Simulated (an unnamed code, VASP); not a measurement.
# C: VASP beside the unnamed code

```
C
1.0
     0.00000    1.76573    1.76573
     1.76573    0.00000    1.76573
     1.76573    1.76573    0.00000
C
2
Direct
  0.50000 0.50000 0.50000
  0.75000 0.75000 0.75000
```

Alike in both runs: functional LDA; k mesh 12 × 12 × 12; occupations gaussian, width 0.02 eV; no spin polarisation.

The unnamed code relaxed the structure, and its values are those at the end. VASP's run is a single point on that final structure, the one shown.

|  | VASP | unnamed code |
| --- | --- | --- |
| version | VASP 6.6.1 | unnamed code |
| potentials or method | VASP PAW LDA potentials, release 64 (C_h), cutoff 910 eV | scalar-relativistic, plane waves, PAW |
| valence electrons in the cell | 8 | 8 |

|  | VASP | unnamed code | unnamed code less VASP |
| --- | --- | --- | --- |
| gap on the k mesh at the Fermi level (eV) | 4.20 | 4.20 | +0.002 |
| least direct gap on the mesh (eV) | 5.63 | 5.62 | -0.004 |

LDA's correlation is that of Perdew and Zunger in VASP and of Perdew and Wang (1992) in the unnamed code.

Noted on VASP's run: the cutoff is short for stress, so the pressure is rough.

Run times:

|  | VASP | unnamed code |
| --- | --- | --- |
| wall time | not given | 1.8 s |
| run on | 1 core | 2 threads |
| processor | Intel Xeon 6975P-C (Granite Rapids) | AMD EPYC 7R43 (Zen 3) |
| launch command | `mpirun -np 1 vasp_std > vasp.out` | `dft run input.yaml --threads 2 --pin off --max-ram 6144MiB --backend cpu --events-out ev --progress --plain --runs-dir out` |

Each run was timed once on a host shared with other jobs, which can slow it. The unnamed code's time covers its whole relaxation, of 3 steps. The unnamed code was a development build. These times show the scale of the cost.
